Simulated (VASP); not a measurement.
# ZrBr (R-3m) in VASP: further runs

The runs below take ZrBr through electric field gradients, with LDA.

Everything below comes from runs of VASP 6.6.1. Logs are shortened: lines on timing, memory, paths and dates and some standing lists are left out, and cuts for length are marked.

## Step 1: The cell of the first run

Symmetry: R-3m, No. 166, trigonal system. The conventional cell has a = 3.432 Å, b = 3.432 Å, c = 27.498 Å, α = 90.00°, β = 90.00°, γ = 120.00°. Within 3.5 Å of Zr (site symmetry 3m) lie 3 Br at 2.68 Å and 9 Zr at 3.07 to 3.43 Å. Within 3.5 Å of Br (site symmetry 3m) lie 3 Zr at 2.68 Å and 6 Br at 3.43 Å.

## Step 2: Electric field gradients, LDA (23.37 Å³/atom)

File INCAR:

```
SYSTEM = ZrBr
PREC     = Accurate       ! precision mode
ENCUT    = 520            ! plane-wave cutoff, eV
EDIFF    = 1E-8           ! SCF threshold, eV
ISMEAR   = -1             ! smearing method
SIGMA    = 0.02           ! smearing width, eV
LREAL    = .False.        ! projectors in reciprocal space
LASPH    = .True.         ! aspherical terms in the spheres
NELM     = 60             ! most SCF steps
ALGO     = Normal         ! electronic algorithm
ISIF     = 2              ! what is computed and relaxed
LWAVE    = .False.        ! write WAVECAR
LCHARG   = .False.        ! write CHGCAR
GGA      = CA             ! functional
LEFG     = .True.       
NBANDS   = 27             ! bands
```

File KPOINTS:

```
Automatic mesh
0
Gamma
  10 10 10
  0 0 0
```

File POSCAR:

```
ZrBr
1.0
    1.7157954078      0.9906149406      9.1659872192
   -1.7157954078      0.9906149406      9.1659872192
    0.0000000000     -1.9812298811      9.1659872192
Zr Br
2 2
Direct
    0.2092000000      0.2092000000      0.2092000000
    0.7908000000      0.7908000000      0.7908000000
    0.3917000000      0.3917000000      0.3917000000
    0.6083000000      0.6083000000      0.6083000000
```

Potentials or basis: VASP PAW LDA potentials, release 64 (Zr_sv, Br).

Run with:

```console
$ cat potpaw_LDA.64/Zr_sv/POTCAR potpaw_LDA.64/Br/POTCAR > POTCAR
$ mpirun -np 1 vasp_std > vasp.out
```

OUTCAR:

```text
SYSTEM = ZrBr
   PREC = Accurate
   ENCUT = 520
   EDIFF = 1E-8
   ISMEAR = -1
   LREAL = .False.
   LASPH = .True.
   NELM = 60
   ISIF = 2
   GGA = CA

 ion  position               nearest neighbor table
   1  0.209  0.209  0.209-   4 2.68   4 2.68   4 2.68   2 3.07   2 3.07   2 3.07
   2  0.791  0.791  0.791-   3 2.68   3 2.68   3 2.68   1 3.07   1 3.07   1 3.07
   3  0.392  0.392  0.392-   2 2.68   2 2.68   2 2.68
   4  0.608  0.608  0.608-   1 2.68   1 2.68   1 2.68

  LATTYP: Found a trigonal (rhomboedric) cell.
 ALAT       =     9.3776646104
 COS(alpha) =     0.9330467589

  Lattice vectors:

 A1 = (   1.7157954078,   0.9906149406,   9.1659872192)
 A2 = (  -1.7157954078,   0.9906149406,   9.1659872192)
 A3 = (   0.0000000000,  -1.9812298811,   9.1659872192)

Analysis of symmetry for initial positions (statically):
=====================================================================
 Subroutine PRICEL returns:
 Original cell was already a primitive cell.

 Routine SETGRP: Setting up the symmetry group for a
 trigonal (rhombohedral) supercell.

 Subroutine GETGRP returns: Found 12 space group operations
 (whereof 12 operations were pure point group operations)
 out of a pool of 12 trial point group operations.

The static configuration has the point symmetry D_3d.

Analysis of symmetry for dynamics (positions and initial velocities):
=====================================================================
 Subroutine PRICEL returns:
 Original cell was already a primitive cell.

 Routine SETGRP: Setting up the symmetry group for a
 trigonal (rhombohedral) supercell.

 Subroutine GETGRP returns: Found 12 space group operations
 (whereof 12 operations were pure point group operations)
 out of a pool of 12 trial point group operations.

The dynamic configuration has the point symmetry D_3d.

 Subroutine INISYM returns: Found 12 space group operations
 (whereof 12 operations are pure point group operations),
 and found     1 'primitive' translations

----------------------------------------------------------------------------------------

                                     Primitive cell

  volume of cell :      93.4762

  direct lattice vectors                    reciprocal lattice vectors
     1.715795408  0.990614941  9.165987219     0.291410035  0.168245662  0.036366332
    -1.715795408  0.990614941  9.165987219    -0.291410035  0.168245662  0.036366332
     0.000000000 -1.981229881  9.165987219     0.000000000 -0.336491324  0.036366332

  length of vectors
     9.377664610  9.377664610  9.377664610     0.338450767  0.338450767  0.338450767

  position of ions in fractional coordinates (direct lattice)
     0.209200000  0.209200000  0.209200000
     0.790800000  0.790800000  0.790800000
     0.391700000  0.391700000  0.391700000
     0.608300000  0.608300000  0.608300000

  ion indices of the primitive-cell ions
   primitive index   ion index
                 1           1
                 2           2
                 3           3
                 4           4

----------------------------------------------------------------------------------------

 KPOINTS: Automatic mesh

Automatic generation of k-mesh.
 Grid dimensions read from file:
 generate k-points for:   10   10   10

 Generating k-lattice:

  Cartesian coordinates                     Fractional coordinates (reciprocal lattice)
     0.029141004  0.016824566  0.003636633     0.100000000  0.000000000  0.000000000
    -0.029141004  0.016824566  0.003636633     0.000000000  0.100000000  0.000000000
     0.000000000 -0.033649132  0.003636633    -0.000000000 -0.000000000  0.100000000

  Length of vectors
     0.033845077  0.033845077  0.033845077

  Shift w.r.t. Gamma in fractional coordinates (k-lattice)
[... 36 lines left out ...]
   total plane-waves  NPLWV = 343000
   dimension x,y,z NGX =    70 NGY =   70 NGZ =   70
   dimension x,y,z NGXF=   140 NGYF=  140 NGZF=  140
   ions per type =               2   2
   NGX,Y,Z   is equivalent  to a cutoff of  12.41, 12.41, 12.41 a.u.
   NGXF,Y,Z  is equivalent  to a cutoff of  24.82, 24.82, 24.82 a.u.
 SYSTEM =  ZrBr
   PREC   = accura    normal or accurate (medium, high low for compatibility)
   ISTART =      0    job   : 0-new  1-cont  2-samecut
   ICHARG =      2    charge: 1-file 2-atom 10-const
   ISPIN  =      1    spin polarized calculation?
   LNONCOLLINEAR =      F non collinear calculations
   LSORBIT =      F    spin-orbit coupling
   LASPH  =      T    aspherical Exc in radial PAW
   ENCUT  =  520.0 eV  38.22 Ry    6.18 a.u.  17.44 17.44 17.44*2*pi/ulx,y,z
   NELM   =     60;   NELMIN=  2; NELMDL= -5     # of ELM steps
   EDIFF  = 0.1E-07   stopping-criterion for ELM
   LREAL  =      F    real-space projection
   EDIFFG = 0.1E-06   stopping-criterion for IOM
   NSW    =      0    number of steps for IOM
   IBRION =     -1    ionic relax: 0-MD 1-quasi-New 2-CG
   NFREE  =      0    steps in history (QN), initial steepest desc. (CG)
   ISIF   =      2    stress and relaxation
   ISYM   =      2    0-nonsym 1-usesym 2-fastsym
   POTIM  = 0.5000    time-step for ionic-motion
   TEBEG  =    0.0;   TEEND  =   0.0 temperature during run
   PSTRESS=    0.0 pullay stress
   NELECT =      38.0000    total number of electrons
   NUPDOWN=      -1.0000    fix difference up-down
   EMIN   =  10.00;   EMAX   =-10.00  energy-range for DOS
   EFERMI =   0.00;   METHOD = LEGACY
   ISMEAR =    -1;   SIGMA  =   0.02  broadening in eV -4-tet -1-fermi 0-gaus
   EFERMI_NEDOS =   21; number of points for ismear=-14 and -15
   IALGO  =     38    algorithm
   IMIX   =      4    mixing-type and parameters
     AMIX     =   0.40;   BMIX     =  1.00
     AMIX_MAG =   1.60;   BMIX_MAG =  1.00
  volume/ion in A,a.u.               =      23.37       157.70
  Fermi-wavevector in a.u.,A,eV,Ry     =   1.212744  2.291754 20.010736  1.470748
  Thomas-Fermi vector in A             =   2.348218
   LORBIT       =      0    0 simple, 1 ext, 2 COOP (PROOUT), +10 PAW based schemes
   GGA     = CA    functional components
   LHFCALC =     F    Hartree Fock is set to
   AEXX    =    0.0000 exact exchange contribution
   IVDW    =     0    specifies the selected vdW correction
   LEPSILON=     F    determine dielectric tensor
   LRPA    =     F    only Hartree local field effects (RPA)
 non-spin polarized calculation
  energy-cutoff  :      520.00
  volume of cell :       93.48
 maximum number of plane-waves:      2546
 NGX is ok and might be reduce to    70

 number of electron      38.0000000 magnetization

 Free energy of the ion-electron system (eV)
  ---------------------------------------------------
  ext. energy  EPLUGINS =         0.00000000
  ---------------------------------------------------
  free energy    TOTEN  =       -27.05534065 eV

  energy without entropy =      -27.05291322  energy(sigma->0) =      -27.05412693

 E-fermi :   7.2525     XC(G=0): -10.5314

 val. band max:        7.2495310013   @ k =   0.5000   0.5000  -0.0000
 cond. band min:       7.2934950517   @ k =  -0.4000   0.2000   0.2000
 fundamental gap:      0.0439640504
 Fermi energy:         7.2525120819

 k-point     1 :       0.0000    0.0000    0.0000
  band No.  band energies     occupation
      1     -41.8077      2.00000
      2     -41.6939      2.00000
      3     -20.4022      2.00000
      4     -19.8359      2.00000
      5     -19.7793      2.00000
      6     -19.7793      2.00000
[... 709 lines left out ...]
     26      11.0740      0.00000
     27      12.0382      0.00000

 [... further k-points ...]

------------------------ aborting loop because EDIFF is reached ----------------------------------------

  FORCE on cell =-STRESS in cart. coord.  units (eV):
  Direction    XX          YY          ZZ          XY          YZ          ZX
  --------------------------------------------------------------------------------------
  -------------------------------------------------------------------------------------
  Total        1.1038362      1.1038362      1.5957213      0.0000000      0.0000000      0.0000000
  in kB       18.9197043     18.9197043     27.3505935      0.0000000      0.0000000      0.0000000
  external PRESSURE =      21.7300007 kB  Pullay stress =       0.0000000 kB

 VOLUME and BASIS-vectors are now :
 -----------------------------------------------------------------------------
  energy-cutoff  :      520.00
  volume of cell :       93.48
      direct lattice vectors                 reciprocal lattice vectors
     1.715795408  0.990614941  9.165987219     0.291410035  0.168245662  0.036366332
    -1.715795408  0.990614941  9.165987219    -0.291410035  0.168245662  0.036366332
     0.000000000 -1.981229881  9.165987219     0.000000000 -0.336491324  0.036366332

 POSITION                                       TOTAL-FORCE (eV/Angst)
 -----------------------------------------------------------------------------------
      0.00000      0.00000      5.75257         0.000000     -0.000000     -0.522401
      0.00000      0.00000     21.74539         0.000000      0.000000      0.522401
      0.00000      0.00000     10.77095         0.000000     -0.000000     -0.479072
      0.00000      0.00000     16.72701         0.000000      0.000000      0.479072
 -----------------------------------------------------------------------------------
    total drift:                                0.000000     -0.000000      0.000000

  FREE ENERGIE OF THE ION-ELECTRON SYSTEM (eV)
  ---------------------------------------------------
  free  energy   TOTEN  =       -27.0553406485 eV

  energy  without entropy=      -27.0529132164  energy(sigma->0) =      -27.05412693

 Electric field gradients (V/A^2)
---------------------------------------------------------------------
 ion       V_xx      V_yy      V_zz      V_xy      V_xz      V_yz
---------------------------------------------------------------------
   1       7.894     7.894   -15.788     0.000    -0.000    -0.000
   2       7.894     7.894   -15.788     0.000     0.000    -0.000
   3      -8.759    -8.759    17.518    -0.000     0.000    -0.000
   4      -8.759    -8.759    17.518     0.000     0.000    -0.000
---------------------------------------------------------------------

 Electric field gradients after diagonalization (V/A^2)
 (convention: |V_zz| > |V_xx| > |V_yy|)
----------------------------------------------------------------------
 ion       V_xx      V_yy      V_zz     asymmetry (V_yy - V_xx)/ V_zz
----------------------------------------------------------------------
   1       7.894     7.894   -15.788       0.000
   2       7.894     7.894   -15.788       0.000
   3      -8.759    -8.759    17.518       0.000
   4      -8.759    -8.759    17.518       0.000
----------------------------------------------------------------------

           NMR quadrupolar parameters

 Cq : quadrupolar parameter    Cq=e*Q*V_zz/h
 eta: asymmetry parameters     (V_yy - V_xx)/ V_zz
 Q  : nuclear electric quadrupole moment in mb (millibarn)
----------------------------------------------------------------------
 ion       Cq(MHz)       eta       Q (mb)
----------------------------------------------------------------------
   1      -0.038       0.000       1.000
   2      -0.038       0.000       1.000
   3       0.042       0.000       1.000
   4       0.042       0.000       1.000
----------------------------------------------------------------------
```

It took 40 min on 1 thread of Intel Xeon Platinum 8259CL at 2.50GHz (Skylake/Cascade Lake), shared host; peak memory 0.66 GiB.

What came out:

- Free energy: -27.0553 eV
- Pressure: 2.2 GPa
- Largest force: 0.522 eV/Å
- Band gap on the k mesh: zero (bands 19 and 20 overlap by 0.31 eV)
- Largest electric field gradient by atom: Zr -15.8; Br +17.5 V/Å²

Forces on the atoms (eV/Å):
```
Zr   0.000  0.000 -0.522
Zr   0.000  0.000  0.522
Br   0.000  0.000 -0.479
Br   0.000  0.000  0.479
```

Stress tensor (GPa, compression positive):
```
1.89 0.00 0.00
0.00 1.89 0.00
0.00 0.00 2.74
```

Levels at points of the mesh, in eV from the Fermi level:
```
           k point  band 15  band 16  band 17  band 18  band 19  band 20  band 21  band 22  band 23  band 24
(0.00, 0.00, 0.00)    -3.55    -3.55    -2.53    -1.42     0.30     0.30     0.62     1.03     1.03     1.73
(0.50, 0.00, 0.00)    -4.48    -4.42    -2.17    -1.21    -1.09    -0.01     1.16     3.05     3.49     3.57
(0.50, 0.50, 0.00)    -4.58    -4.30    -2.35    -1.06    -0.91     0.00     1.06     3.24     3.37     3.48
(0.50, 0.50, 0.50)    -3.62    -3.62    -1.97    -1.75     0.27     0.27     0.65     1.08     1.08     1.73
```

Electric field gradients, principal values (V/Å²):
| atom | least | middle | greatest (by size) |
| --- | --- | --- | --- |
| 1 Zr | 7.894 | 7.894 | -15.788 |
| 2 Zr | 7.894 | 7.894 | -15.788 |
| 3 Br | -8.759 | -8.759 | 17.518 |
| 4 Br | -8.759 | -8.759 | 17.518 |

Caveat: without QUAD_EFG the Cq values of the log hold for a quadrupole moment of 1 mb, not for the nuclei.

(Part 1 of 2 ends here.)

The gap in the log of VASP goes by the Fermi energy; the results here count the filled bands.